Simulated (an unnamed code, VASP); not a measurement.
## One calculation of Ti, two programs

POSCAR

```
Ti
1.0
    2.8897790207      0.0000000000      0.0000000000
   -1.4448895104      2.5026220433      0.0000000000
    0.0000000000      0.0000000000      4.5844629888
Ti
2
Direct
    0.6666666667      0.3333333333      0.7500000000
    0.3333333333      0.6666666667      0.2500000000
```

Contents of INCAR.step1:

```
SYSTEM = Ti
PREC     = Accurate       ! precision mode
ENCUT    = 520            ! plane-wave cutoff, eV
EDIFF    = 1E-5           ! SCF threshold, eV
ISMEAR   = -1             ! smearing method
SIGMA    = 0.05           ! smearing width, eV
LREAL    = .False.        ! projectors in reciprocal space
LASPH    = .True.         ! aspherical terms in the spheres
NELM     = 60             ! most SCF steps
ALGO     = Normal         ! electronic algorithm
ISIF     = 2              ! what is computed and relaxed
LWAVE    = .True.         ! write WAVECAR
LCHARG   = .False.        ! write CHGCAR
GGA      = PE             ! functional
NBANDS   = 19             ! bands
```

The input INCAR.step2:

```
SYSTEM = Ti
PREC     = Accurate       ! precision mode
ENCUT    = 520            ! plane-wave cutoff, eV
EDIFF    = 1E-6           ! SCF threshold, eV
ISMEAR   = -1             ! smearing method
SIGMA    = 0.05           ! smearing width, eV
LREAL    = .False.        ! projectors in reciprocal space
LASPH    = .True.         ! aspherical terms in the spheres
NELM     = 60             ! most SCF steps
ALGO     = Normal         ! electronic algorithm
ISIF     = 2              ! what is computed and relaxed
LWAVE    = .False.        ! write WAVECAR
LCHARG   = .False.        ! write CHGCAR
GGA      = PE             ! functional
LHFCALC  = .True.         ! exact exchange
HFSCREEN = 0.2079         ! screening, 1/A
PRECFOCK = Normal       
ISTART   = 1            
NBANDS   = 19             ! bands
```

The input KPOINTS:

```
Automatic mesh
0
Gamma
  6 6 4
  0 0 0
```

input

```
crystal:
  lattice:
    - [2.8897790207, 0.0, 0.0]
    - [-1.4448895104, 2.5026220433, 0.0]
    - [0.0, 0.0, 4.5844629888]
  atoms:
    - { symbol: Ti, position: [0.6666666667, 0.3333333333, 0.75] }
    - { symbol: Ti, position: [0.3333333333, 0.6666666667, 0.25] }
hamiltonian:
  xc: hse06
  pseudopotentials: { kind: paw }
kpoints:
  mp_grid: { grid: [6, 6, 4] }
scf:
  occupations: { method: fermi_dirac, width: 0.05 }
output:
  forces: true
  stress: true
  eigenvalues: true
  write_density: true
  write_potential: true
  elf: true
  volumetric_format: npy
```

Alike in both runs: task single point; functional HSE06; k mesh 6 × 6 × 4; occupations fermi-dirac, width 0.05 eV; no spin polarisation.

```csv
,VASP,unnamed code
version,VASP 6.6.1,unnamed code
potentials or method,"VASP PAW PBE potentials, release 64 (Ti_sv)",unnamed-code PAW
plane-wave cutoff (eV),520,420
valence electrons in the cell,24,24
```

```tsv
	VASP	unnamed code	unnamed code less VASP
gap on the k mesh at the Fermi level (eV)	none	none	-
pressure (GPa)	4.4	5.1	+0.65
traceless stress, the component that is largest in VASP (GPa)	0.74	0.71	-0.029
```

A gap of «none» marks a metal or a gap that the smearing closes. With one functional, cell and mesh, what is left measures potentials, basis and numerics.

The k mesh is coarse, so the values compare programs but aren't converged.

Cost of the runs:

|  | VASP | unnamed code |
| --- | --- | --- |
| wall time | not given | 23 s |
| run on | 1 core | 2 threads |
| processor | Intel Xeon Platinum 8259CL (Skylake/Cascade Lake) | AMD EPYC 7R13 (Zen 3) |
| GPUs | none | 1 NVIDIA H100 GPU |
| launch command | `mpirun -np 1 vasp_std > vasp.out` | not recorded |

Each run was timed once on a host shared with other jobs, which can slow it. A time includes anything else that the run computed. The unnamed code was a development build. These times show the scale of the cost.
